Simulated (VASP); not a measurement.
Input of a VASP 6.6.1 run:

File INCAR:

```
PREC = Accurate
ENCUT = 520
EDIFF = 1E-6
ISMEAR = -1
SIGMA = 0.01
LREAL = False
LASPH = True
NELM = 120
ALGO = Normal
ISIF = 2
LWAVE = False
LCHARG = True
GGA = PE
LELF = True
LVHAR = True
NBANDS = 104
GGA_COMPAT = False
```

The input KPOINTS:

```
Automatic mesh
0
Gamma
  1 1 1
```

POSCAR

```
Hf7GeO15
1.0
   -3.6047748000      3.6047748000      5.2647067900
    3.6047748000     -3.6047748000      5.2647067900
    3.6047748000      3.6047748000     -5.2647067900
Hf Ge O
7 1 15
Direct
    0.0498441955      0.0327951416      0.5361194824
   -0.0158890649      0.5159118398     -0.0096173830
    0.5337984592      0.0486282067      0.0223973769
   -0.0181827484      0.0038017040     -0.0592783216
   -0.0317315462      0.5377391181      0.4819420342
    0.5052666511      0.0367734459      0.5120870519
    0.5038677973      0.5202351165     -0.0061339477
    0.3953227577      0.4644678538      0.4594194067
    0.2003870051      0.3975043119      0.9175170943
    0.1985420474      0.8109725382      0.3222742236
    0.6426080428      0.9276888195      0.7956485936
    0.3838807037      0.1596729391      0.7455504571
    0.6203803083      0.3884748367      0.2324128542
    0.8741577747      0.1589882723      0.3333112515
    0.9255379980      0.6627358668      0.7873730420
    0.0216361665      0.3586803835      0.1796360483
    0.1652612328      0.9075318734      0.7781599838
    0.6411386827      0.3947890356      0.7658137202
    0.5048471042      0.8598486149      0.1651599706
    0.2903755772      0.1397012549      0.2869114043
    0.2867284563      0.5211249296      0.6697326834
    0.8440726740      0.0797801307      0.6725375743
    0.8496884817      0.6906044801      0.2802258271
```

Potentials or basis: VASP PAW PBE potentials, release 64 (Hf_pv, Ge_d, O).

Launch:

```sh
$ cat potpaw_PBE.64/Hf_pv/POTCAR potpaw_PBE.64/Ge_d/POTCAR potpaw_PBE.64/O/POTCAR > POTCAR
$ mpirun -np 1 vasp_gam > vasp.out
```

Task: Estimate the pressure.

Result: 4.1 GPa.

Task: Estimate the largest force.

Result: 0.140 eV/Å.

Stress tensor (GPa, compression positive):
```
 4.76  0.59 -0.88
 0.59  6.86  3.65
-0.88  3.65  0.58
```

Caveat: the k points lie up to 1.06 Å⁻¹ apart, too coarse for converged energies, forces and pressures.

Timing: the PBE single point behind this (23 atoms in its input) took 3 min (wall time) on one MPI rank of Intel Xeon 8259CL. The host was shared with other jobs.
